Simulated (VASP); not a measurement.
# ReS (F-43m) in VASP: a series of runs

ReS is run at these levels: PBE, PBEsol, LDA; tasks: single point.

All numbers are computed with VASP 6.6.1; they aren't measurements. Logs are shortened: lines on timing, memory, paths and dates and some standing lists are left out, and cuts for length are marked.

## (1) The cell of the first run

The structure is cubic, space group F-43m (No. 216). The conventional cell has a = 5.237 Å, b = 5.237 Å, c = 5.237 Å, α = 90.00°, β = 90.00°, γ = 90.00°. Within 3.0 Å of Re (site symmetry -43m) lie 4 S at 2.27 Å. Within 3.0 Å of S (site symmetry -43m) lie 4 Re at 2.27 Å.

## (2) Single point, PBE, collinear spin (17.95 Å³/atom)

Input file INCAR:

```
PREC     = Accurate       # precision mode
ENCUT    = 520            # plane-wave cutoff, eV
EDIFF    = 1E-6           # SCF threshold, eV
ISMEAR   = 0              # smearing method
SIGMA    = 0.05           # smearing width, eV
LREAL    = False          # projectors in reciprocal space
LASPH    = True           # aspherical terms in the spheres
NELM     = 150            # most SCF steps
ALGO     = Normal         # electronic algorithm
ISIF     = 2              # what is computed and relaxed
LWAVE    = False          # write WAVECAR
LCHARG   = False          # write CHGCAR
ISPIN    = 2              # spin polarisation
MAGMOM   = 0.05 0         # initial moments
LORBIT   = 11             # projections on sites
LMAXMIX  = 4              # l up to which the mixer works
GGA      = PE             # functional
NBANDS   = 18             # bands
```

Input file KPOINTS:

```
regular mesh
0
Gamma
  12 12 12
```

Input file POSCAR:

```
ReS
1.0
    0.0000000000      2.6183291373      2.6183291373
    2.6183291373      0.0000000000      2.6183291373
    2.6183291373      2.6183291373      0.0000000000
Re S
1 1
Direct
    0.0000000000      0.0000000000      0.0000000000
    0.2500000000      0.2500000000      0.2500000000
```

Potentials or basis: VASP PAW PBE potentials, release 64 (Re, S).

On the command line:

```bash
> cat potpaw_PBE.64/Re/POTCAR potpaw_PBE.64/S/POTCAR > POTCAR
> mpirun -np 1 vasp_std > vasp.out
```

OUTCAR:

```text
PREC = Accurate
   ENCUT = 520
   EDIFF = 1E-6
   ISMEAR = 0
   LREAL = False
   LASPH = True
   NELM = 150
   ISIF = 2
   ISPIN = 2
   LORBIT = 11
   GGA = PE

 ion  position               nearest neighbor table
   1  0.000  0.000  0.000-   2 2.27   2 2.27   2 2.27   2 2.27
   2  0.250  0.250  0.250-   1 2.27   1 2.27   1 2.27   1 2.27

  LATTYP: Found a face centered cubic cell.
 ALAT       =     5.2366582746

  Lattice vectors:

 A1 = (   0.0000000000,   2.6183291373,   2.6183291373)
 A2 = (   2.6183291373,   0.0000000000,   2.6183291373)
 A3 = (   2.6183291373,   2.6183291373,   0.0000000000)

Analysis of symmetry for initial positions (statically):
=====================================================================
 Subroutine PRICEL returns:
 Original cell was already a primitive cell.

 Routine SETGRP: Setting up the symmetry group for a
 face centered cubic supercell.

 Subroutine GETGRP returns: Found 24 space group operations
 (whereof 24 operations were pure point group operations)
 out of a pool of 48 trial point group operations.

The static configuration has the point symmetry T_d .

Analysis of symmetry for dynamics (positions and initial velocities):
=====================================================================
 Subroutine PRICEL returns:
 Original cell was already a primitive cell.

 Routine SETGRP: Setting up the symmetry group for a
 face centered cubic supercell.

 Subroutine GETGRP returns: Found 24 space group operations
 (whereof 24 operations were pure point group operations)
 out of a pool of 48 trial point group operations.

The dynamic configuration has the point symmetry T_d .

Analysis of structural, dynamic, and magnetic symmetry:
=====================================================================
 Subroutine PRICEL returns:
 Original cell was already a primitive cell.

 Routine SETGRP: Setting up the symmetry group for a
 face centered cubic supercell.

 Subroutine GETGRP returns: Found 24 space group operations
 (whereof 24 operations were pure point group operations)
 out of a pool of 48 trial point group operations.

The overall configuration has the point symmetry T_d .

 Subroutine INISYM returns: Found 24 space group operations
 (whereof 24 operations are pure point group operations),
 and found     1 'primitive' translations

----------------------------------------------------------------------------------------

                                     Primitive cell

  volume of cell :      35.9007

  direct lattice vectors                    reciprocal lattice vectors
     0.000000000  2.618329137  2.618329137    -0.190961477  0.190961477  0.190961477
     2.618329137  0.000000000  2.618329137     0.190961477 -0.190961477  0.190961477
     2.618329137  2.618329137  0.000000000     0.190961477  0.190961477 -0.190961477

  length of vectors
     3.702876577  3.702876577  3.702876577     0.330754981  0.330754981  0.330754981

  position of ions in fractional coordinates (direct lattice)
     0.000000000  0.000000000  0.000000000
     0.250000000  0.250000000  0.250000000

  ion indices of the primitive-cell ions
   primitive index   ion index
                 1           1
                 2           2

----------------------------------------------------------------------------------------

 KPOINTS: regular mesh

Automatic generation of k-mesh.
 Grid dimensions read from file:
 generate k-points for:   12   12   12

 Generating k-lattice:

  Cartesian coordinates                     Fractional coordinates (reciprocal lattice)
    -0.015913456  0.015913456  0.015913456     0.083333333  0.000000000  0.000000000
     0.015913456 -0.015913456  0.015913456     0.000000000  0.083333333  0.000000000
     0.015913456  0.015913456 -0.015913456     0.000000000  0.000000000  0.083333333

  Length of vectors
     0.027562915  0.027562915  0.027562915

  Shift w.r.t. Gamma in fractional coordinates (k-lattice)
     0.000000000  0.000000000  0.000000000

 Subroutine IBZKPT returns following result:
 ===========================================

 Found     72 irreducible k-points:

 Following reciprocal coordinates:
            Coordinates               Weight
  0.000000  0.000000  0.000000      1.000000
  0.083333  0.000000  0.000000      8.000000
  0.166667  0.000000  0.000000      8.000000
  0.250000  0.000000  0.000000      8.000000
  0.333333  0.000000  0.000000      8.000000
  0.416667  0.000000  0.000000      8.000000
[... 16 lines left out ...]
  0.500000  0.166667  0.000000     24.000000
 -0.416667  0.166667  0.000000     24.000000
 [... further k-points ...]
   k-points           NKPTS =     72   k-points in BZ     NKDIM =     72   number of bands    NBANDS=     18
   number of dos      NEDOS =    301   number of ions     NIONS =      2
   total plane-waves  NPLWV =  21952
   dimension x,y,z NGX =    28 NGY =   28 NGZ =   28
   dimension x,y,z NGXF=    56 NGYF=   56 NGZF=   56
   ions per type =               1   1
   NGX,Y,Z   is equivalent  to a cutoff of  12.57, 12.57, 12.57 a.u.
   NGXF,Y,Z  is equivalent  to a cutoff of  25.14, 25.14, 25.14 a.u.
 SYSTEM =  unknown system
   PREC   = accura    normal or accurate (medium, high low for compatibility)
   ISTART =      0    job   : 0-new  1-cont  2-samecut
   ICHARG =      2    charge: 1-file 2-atom 10-const
   ISPIN  =      2    spin polarized calculation?
   LNONCOLLINEAR =      F non collinear calculations
   LSORBIT =      F    spin-orbit coupling
   LASPH  =      T    aspherical Exc in radial PAW
   ENCUT  =  520.0 eV  38.22 Ry    6.18 a.u.   6.88  6.88  6.88*2*pi/ulx,y,z
   NELM   =    150;   NELMIN=  2; NELMDL= -5     # of ELM steps
   EDIFF  = 0.1E-05   stopping-criterion for ELM
   LREAL  =      F    real-space projection
   EDIFFG = 0.1E-04   stopping-criterion for IOM
   NSW    =      0    number of steps for IOM
   IBRION =     -1    ionic relax: 0-MD 1-quasi-New 2-CG
   NFREE  =      0    steps in history (QN), initial steepest desc. (CG)
   ISIF   =      2    stress and relaxation
   ISYM   =      2    0-nonsym 1-usesym 2-fastsym
   POTIM  = 0.5000    time-step for ionic-motion
   TEBEG  =    0.0;   TEEND  =   0.0 temperature during run
   PSTRESS=    0.0 pullay stress
   NELECT =      13.0000    total number of electrons
   NUPDOWN=      -1.0000    fix difference up-down
   EMIN   =  10.00;   EMAX   =-10.00  energy-range for DOS
   EFERMI =   0.00;   METHOD = LEGACY
   ISMEAR =     0;   SIGMA  =   0.05  broadening in eV -4-tet -1-fermi 0-gaus
   EFERMI_NEDOS =   21; number of points for ismear=-14 and -15
   IALGO  =     38    algorithm
   IMIX   =      4    mixing-type and parameters
     AMIX     =   0.40;   BMIX     =  1.00
     AMIX_MAG =   1.60;   BMIX_MAG =  1.00
  volume/ion in A,a.u.               =      17.95       121.13
  Fermi-wavevector in a.u.,A,eV,Ry     =   1.166868  2.205061 18.525432  1.361581
  Thomas-Fermi vector in A             =   2.303376
   LORBIT       =     11    0 simple, 1 ext, 2 COOP (PROOUT), +10 PAW based schemes
   GGA     = PE    functional components
   LHFCALC =     F    Hartree Fock is set to
   AEXX    =    0.0000 exact exchange contribution
   IVDW    =     0    specifies the selected vdW correction
   LEPSILON=     F    determine dielectric tensor
   LRPA    =     F    only Hartree local field effects (RPA)
 spin polarized calculation
 Gauss-broadening in eV      SIGMA  =   0.05
  energy-cutoff  :      520.00
  volume of cell :       35.90
 maximum number of plane-waves:       982
   NGX = 13   NGY = 13   NGZ = 13

 number of electron      13.0000001 magnetization       0.0248862

 Free energy of the ion-electron system (eV)
  ---------------------------------------------------
  ext. energy  EPLUGINS =         0.00000000
  ---------------------------------------------------
  free energy    TOTEN  =       -15.82502644 eV

  energy without entropy =      -15.82133575  energy(sigma->0) =      -15.82318110

 E-fermi :   6.3437     XC(G=0): -11.1784

 val. band max:        6.3353309511   @ k =  -0.4167   0.5000   0.0833
 cond. band min:       6.3442545701   @ k =  -0.4167   0.3333   0.1667
 fundamental gap:      0.0089236190
 Fermi energy:         6.3436617666

 spin component 1

 k-point     1 :       0.0000    0.0000    0.0000
  band No.  band energies     occupation
      1      -9.4503      1.00000
      2       0.1159      1.00000
      3       0.1159      1.00000
      4       0.1160      1.00000
      5       5.2068      1.00000
      6       5.2068      1.00000
[... 10 lines left out ...]
     17      21.9676      0.00000
     18      21.9676      0.00000

 k-point     2 :       0.0833    0.0000    0.0000
  band No.  band energies     occupation
      1      -9.3856      1.00000
      2       0.0155      1.00000
      3       0.1561      1.00000
      4       0.1561      1.00000
      5       5.1689      1.00000
      6       5.1689      1.00000
[... 10 lines left out ...]
     17      22.4725      0.00000
     18      22.6219      0.00000

 k-point     3 :       0.1667    0.0000    0.0000
  band No.  band energies     occupation
      1      -9.2059      1.00000
      2      -0.2143      1.00000
      3       0.2623      1.00000
      4       0.2623      1.00000
      5       5.1056      1.00000
      6       5.1056      1.00000
[... 412 lines left out ...]
 k-point    23 :       0.5000    0.1667    0.0000
  band No.  band energies     occupation
      1      -8.3377      1.00000
      2      -0.5051      1.00000
      3       0.4790      1.00000
      4       0.8226      1.00000
      5       4.8546      1.00000
      6       5.7958      1.00000
[... 10 lines left out ...]
     17      23.7859      0.00000
     18      24.9600      0.00000

 k-point    24 :      -0.4167    0.1667    0.0000
  band No.  band energies     occupation
      1      -8.3200      1.00000
      2      -0.3884      1.00000
      3       0.3744      1.00000
      4       0.8032      1.00000
      5       4.9237      1.00000
      6       5.4242      1.00000
[... 10 lines left out ...]
     17      24.0039      0.00000
     18      25.3889      0.00000

 [... further k-points ...]

 spin component 2

 k-point     1 :       0.0000    0.0000    0.0000
  band No.  band energies     occupation
      1      -9.4482      1.00000
      2       0.1208      1.00000
      3       0.1208      1.00000
      4       0.1208      1.00000
      5       5.2259      1.00000
      6       5.2259      1.00000
[... 10 lines left out ...]
     17      21.9725      0.00000
     18      21.9725      0.00000

 k-point     2 :       0.0833    0.0000    0.0000
  band No.  band energies     occupation
      1      -9.3835      1.00000
      2       0.0203      1.00000
      3       0.1609      1.00000
      4       0.1609      1.00000
      5       5.1878      1.00000
      6       5.1878      1.00000
[... 10 lines left out ...]
     17      22.4459      0.00000
     18      22.6268      0.00000

 k-point     3 :       0.1667    0.0000    0.0000
  band No.  band energies     occupation
      1      -9.2039      1.00000
      2      -0.2096      1.00000
      3       0.2671      1.00000
      4       0.2671      1.00000
      5       5.1239      1.00000
      6       5.1239      1.00000
[... 412 lines left out ...]
 k-point    23 :       0.5000    0.1667    0.0000
  band No.  band energies     occupation
      1      -8.3364      1.00000
      2      -0.5004      1.00000
      3       0.4841      1.00000
      4       0.8277      1.00000
      5       4.8663      1.00000
      6       5.8136      1.00000
[... 10 lines left out ...]
     17      23.7927      0.00000
     18      25.2274      0.00000

 k-point    24 :      -0.4167    0.1667    0.0000
  band No.  band energies     occupation
      1      -8.3187      1.00000
      2      -0.3840      1.00000
      3       0.3798      1.00000
      4       0.8083      1.00000
      5       4.9342      1.00000
      6       5.4407      1.00000
[... 10 lines left out ...]
     17      24.0070      0.00000
     18      25.3787      0.00000

 [... further k-points ...]

------------------------ aborting loop because EDIFF is reached ----------------------------------------

  FORCE on cell =-STRESS in cart. coord.  units (eV):
  Direction    XX          YY          ZZ          XY          YZ          ZX
  --------------------------------------------------------------------------------------
  -------------------------------------------------------------------------------------
  Total        0.2877592      0.2877592      0.2877592     -0.0000000     -0.0000000      0.0000000
  in kB       12.8421291     12.8421291     12.8421291     -0.0000000     -0.0000000      0.0000000
  external PRESSURE =      12.8421291 kB  Pullay stress =       0.0000000 kB

 VOLUME and BASIS-vectors are now :
 -----------------------------------------------------------------------------
  energy-cutoff  :      520.00
  volume of cell :       35.90
      direct lattice vectors                 reciprocal lattice vectors
     0.000000000  2.618329137  2.618329137    -0.190961477  0.190961477  0.190961477
     2.618329137  0.000000000  2.618329137     0.190961477 -0.190961477  0.190961477
     2.618329137  2.618329137  0.000000000     0.190961477  0.190961477 -0.190961477

 POSITION                                       TOTAL-FORCE (eV/Angst)
 -----------------------------------------------------------------------------------
      0.00000      0.00000      0.00000         0.000000      0.000000      0.000000
      1.30916      1.30916      1.30916        -0.000000     -0.000000     -0.000000
 -----------------------------------------------------------------------------------
    total drift:                                0.000000      0.000000      0.000000

  FREE ENERGIE OF THE ION-ELECTRON SYSTEM (eV)
  ---------------------------------------------------
  free  energy   TOTEN  =       -15.8250264427 eV

  energy  without entropy=      -15.8213357544  energy(sigma->0) =      -15.82318110

 total charge

# of ion       s       p       d       tot
------------------------------------------
    1        0.539   0.471   5.154   6.164
    2        1.299   2.383   0.000   3.683
--------------------------------------------------
tot          1.838   2.855   5.154   9.847

 magnetization (x)

# of ion       s       p       d       tot
------------------------------------------
    1        0.001   0.001   0.020   0.022
    2       -0.000  -0.000   0.000  -0.000
--------------------------------------------------
tot          0.001   0.000   0.020   0.022
```

It took 46 s on 1 thread of AMD EPYC 9R45 (Zen 5), shared host; peak memory 0.19 GiB.

Results:

```yaml
Free_energy: -15.8250 eV
Pressure: 1.3 GPa
Net_moment: 0.02 μB per cell
Site_moments: Re +0.02; S -0.00 μB
Valence_electrons_inside_the_program's_atomic_spheres: Re 6.16; S 3.68
```

Caveat: spin-orbit coupling is left out, which moves the levels of the heavy elements.

## (3) Single point, PBEsol, collinear spin

Input file INCAR:

```
SYSTEM = ReS
ALGO     = Normal         ! electronic algorithm
EDIFF    = 1E-6           ! SCF threshold, eV
ENCUT    = 520            ! plane-wave cutoff, eV
GGA      = PS             ! functional
ISIF     = 2              ! what is computed and relaxed
ISMEAR   = 0              ! smearing method
ISPIN    = 2              ! spin polarisation
LASPH    = .True.         ! aspherical terms in the spheres
LCHARG   = .True.         ! write CHGCAR
LELF     = .True.         ! ELF
LMAXMIX  = 4              ! l up to which the mixer works
LORBIT   = 11             ! projections on sites
LREAL    = .False.        ! projectors in reciprocal space
LVHAR    = .True.       
LWAVE    = .False.        ! write WAVECAR
MAGMOM   = 0.05 0         ! initial moments
NBANDS   = 18             ! bands
NELM     = 150            ! most SCF steps
PREC     = Accurate       ! precision mode
SIGMA    = 0.05           ! smearing width, eV
```

Input file KPOINTS:

```
k-points
0
Gamma
  12 12 12
  0 0 0
```

POSCAR is that of step 2.

Potentials or basis: VASP PAW PBE potentials, release 64 (Re, S).

On the command line:

```bash
> cat potpaw_PBE.64/Re/POTCAR potpaw_PBE.64/S/POTCAR > POTCAR
> mpirun -np 1 vasp_std > vasp.out
```

It took 53 s on 1 thread of AMD EPYC 9R45 (Zen 5), shared host; peak memory 0.19 GiB.

It converged, with:

```
Free energy                                           : -17.0803 eV
Pressure                                              : -3.9 GPa
Net moment                                            : 0.01 μB per cell
Valence electrons inside the program's atomic spheres : Re 6.18; S 3.66
```

Levels at points of the mesh, in eV from the Fermi level:
Spin up:
| k point | band 4 | band 5 | band 6 | band 7 | band 8 | band 9 |
| --- | --- | --- | --- | --- | --- | --- |
| (0.00, 0.00, 0.00) | -6.21 | -1.12 | -1.12 | 1.21 | 4.81 | 4.81 |
| (0.50, 0.00, 0.00) | -5.72 | -0.60 | -0.60 | -0.58 | 2.34 | 2.34 |
| (0.50, 0.50, 0.00) | -4.73 | -2.36 | -0.77 | 0.20 | 0.61 | 0.61 |
Spin down:
| k point | band 3 | band 4 | band 5 | band 6 | band 7 | band 8 | band 9 | band 10 |
| --- | --- | --- | --- | --- | --- | --- | --- | --- |
| (0.00, 0.00, 0.00) | -6.21 | -6.21 | -1.11 | -1.11 | 1.21 | 4.81 | 4.81 | 4.81 |
| (0.50, 0.00, 0.00) | -5.72 | -5.72 | -0.59 | -0.59 | -0.58 | 2.34 | 2.34 | 3.82 |
| (0.50, 0.50, 0.00) | -4.73 | -4.73 | -2.35 | -0.76 | 0.21 | 0.61 | 0.61 | 7.75 |

Caveat: the cell stands under tension; the PAW data sets were made with another functional, which shifts forces and pressure a little; spin-orbit coupling is left out, which moves the levels of the heavy elements.

## (4) Single point, LDA, collinear spin

Input file INCAR:

```
SYSTEM = ReS
ALGO = Normal
EDIFF = 1E-6
ENCUT = 520
ISIF = 2
ISMEAR = 0
ISPIN = 2
LASPH = .True.
LCHARG = .False.
LMAXMIX = 4
LORBIT = 11
LREAL = .False.
LWAVE = .False.
MAGMOM = 0.05 0
NBANDS = 18
NELM = 150
PREC = Accurate
SIGMA = 0.05
```

KPOINTS is that of step 3.

POSCAR is that of step 3.

Potentials or basis: VASP PAW LDA potentials, release 64 (Re, S).

On the command line:

```bash
> cat potpaw_LDA.64/Re/POTCAR potpaw_LDA.64/S/POTCAR > POTCAR
> mpirun -np 1 vasp_std > vasp.out
```

Run time: 51 s. Hardware: 1 thread of AMD EPYC 9R45 (Zen 5), shared host; peak memory 0.17 GiB.

The run converged. Its results:

- Free energy: -17.8703 eV
- Pressure: -6.7 GPa
- Net moment: 0.00 μB per cell
- Valence electrons inside the program's atomic spheres: Re 6.18; S 3.67

Levels at points of the mesh, in eV from the Fermi level:
Spin up:
| k point | band 4 | band 5 | band 6 | band 7 | band 8 | band 9 |
| --- | --- | --- | --- | --- | --- | --- |
| (0.00, 0.00, 0.00) | -6.20 | -1.11 | -1.11 | 1.22 | 4.79 | 4.79 |
| (0.50, 0.00, 0.00) | -5.70 | -0.60 | -0.60 | -0.60 | 2.33 | 2.33 |
| (0.50, 0.50, 0.00) | -4.70 | -2.35 | -0.75 | 0.21 | 0.59 | 0.59 |
Spin down:
```tsv
k point	band 2	band 3	band 4	band 5	band 6	band 7	band 8	band 9	band 10	band 11
(0.00, 0.00, 0.00)	-6.20	-6.20	-6.20	-1.11	-1.11	1.22	4.79	4.79	4.79	8.17
(0.50, 0.00, 0.00)	-6.87	-5.70	-5.70	-0.60	-0.60	-0.60	2.33	2.33	3.83	9.13
(0.50, 0.50, 0.00)	-7.59	-4.70	-4.70	-2.35	-0.75	0.21	0.59	0.59	7.77	8.33
```

Caveat: the cell stands under tension; spin-orbit coupling is left out, which moves the levels of the heavy elements.

## (5) Overview

```tsv
level	potentials or basis	gap on the mesh (eV)	pressure (GPa)	moment (μB)
PBE	VASP PAW PBE potentials, release 64 (Re, S)	none	1.3	0.02
PBEsol	VASP PAW PBE potentials, release 64 (Re, S)	none	-3.9	0.01
LDA	VASP PAW LDA potentials, release 64 (Re, S)	none	-6.7	0.00
```

Alike in all rows: task single point; spin collinear; cell as given; k mesh 12 × 12 × 12; cutoff (eV) 520; smearing gaussian 0.05 eV.

Caveats: spin-orbit coupling is left out, which moves the levels of the heavy elements; the cell stands under tension (at least some runs); the PAW data sets were made with another functional, which shifts forces and pressure a little (at least some runs).

Absolute energies hang on the potentials; compare differences alone.

The gap in the log of VASP goes by the Fermi energy; the results here count the filled bands.